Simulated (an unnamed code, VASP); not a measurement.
**One calculation of In, two programs**

```
In
1.0
    -2.78316    2.78316    3.58799
     2.78316   -2.78316    3.58799
     2.78316    2.78316   -3.58799
In
4
Direct
  0.87500 0.37504 0.00004
  0.37500 0.87496 0.99996
  0.62496 0.62500 0.49996
  0.12504 0.12500 0.50004
```

Alike in both runs: functional PBE; k mesh 12 × 12 × 12; occupations fermi-dirac, width 0.15 eV; no spin polarisation.

The unnamed code relaxed the structure, and its values are those at the end. VASP's run is a single point on that final structure, the one shown.

|  | VASP | unnamed code |
| --- | --- | --- |
| version | VASP 6.6.1 | unnamed code |
| potentials or method | VASP PAW PBE potentials, release 64 (In_d) | scalar-relativistic, plane waves, PAW |
| plane-wave cutoff (eV) | 500 | 420 |
| valence electrons in the cell | 52 | 52 |

```csv
,VASP,unnamed code,unnamed code less VASP
gap on the k mesh at the Fermi level (eV),none,none,-
pressure (GPa),0.0,0.0,+0.02
```

A gap of «none» marks a metal or a gap that the smearing closes.

Run times:

|  | unnamed code | VASP |
| --- | --- | --- |
| wall time | 243 s | not given |
| run on | 1 thread | 1 core |
| processor | Arm Neoverse V1 | virtual AMD Turin |
| launch command | `dft run input.yaml --threads 1 --pin off --max-ram 2560MiB --backend cpu --events-out ev --progress --plain --runs-dir out` | `mpirun -np 1 vasp_std > vasp.out` |

Each run was timed once on a host shared with other jobs, which can slow it. The unnamed code's time covers its whole relaxation, of 4 steps. The unnamed code was a development build.
